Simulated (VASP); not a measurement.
The system is SbRu (CsCl type).

```
Ru Sb
1.0
     3.27589    0.00000    0.00000
     0.00000    3.27589    0.00000
     0.00000    0.00000    3.27589
Ru Sb
1 1
Direct
  0.00000 0.00000 0.00000
  0.50000 0.50000 0.50000
```

Base run:

* Program: VASP 6.6.1
* Functional: PBE
* Potentials or basis: VASP PAW PBE potentials, release 64 (Ru_pv, Sb)
* Cutoff: 500 eV
* k mesh: 12 × 12 × 12
* Occupations: methfessel-paxton, width 0.001 eV
* Spin: no spin polarisation

Its results: band gap on the k mesh zero (an odd number of electrons rules out a gap without spin polarisation); pressure -0.4 GPa.

Q: The run is repeated on the same cell with these changes: occupations from methfessel-paxton, width 0.001 eV to fermi-dirac, width 0.1 eV; hubbard terms from none to Ru d U = 2.0 eV. What comes out?

A: Band gap on the k mesh zero (an odd number of electrons rules out a gap without spin polarisation); pressure -1.3 GPa.

Caveats: spin-orbit coupling is left out, which moves the levels of the heavy elements; an odd number of electrons without spin polarisation forces a metal; a magnetic or distorted state may lie lower; U without spin polarisation on a metal has little footing (at least some runs); the U is typed as a test and isn't derived for this compound (at least some runs).

Wall times with 2 atoms in the input: PBE+U single point, 19 s on one MPI rank of Intel Xeon 8481C; PBE single point, 24 s on one MPI rank of Intel Xeon (Emerald Rapids). Launch command: `mpirun -np 1 vasp_std > vasp.out`. Each time covers all that its run computed. The hosts were shared with other jobs, which can slow a run.
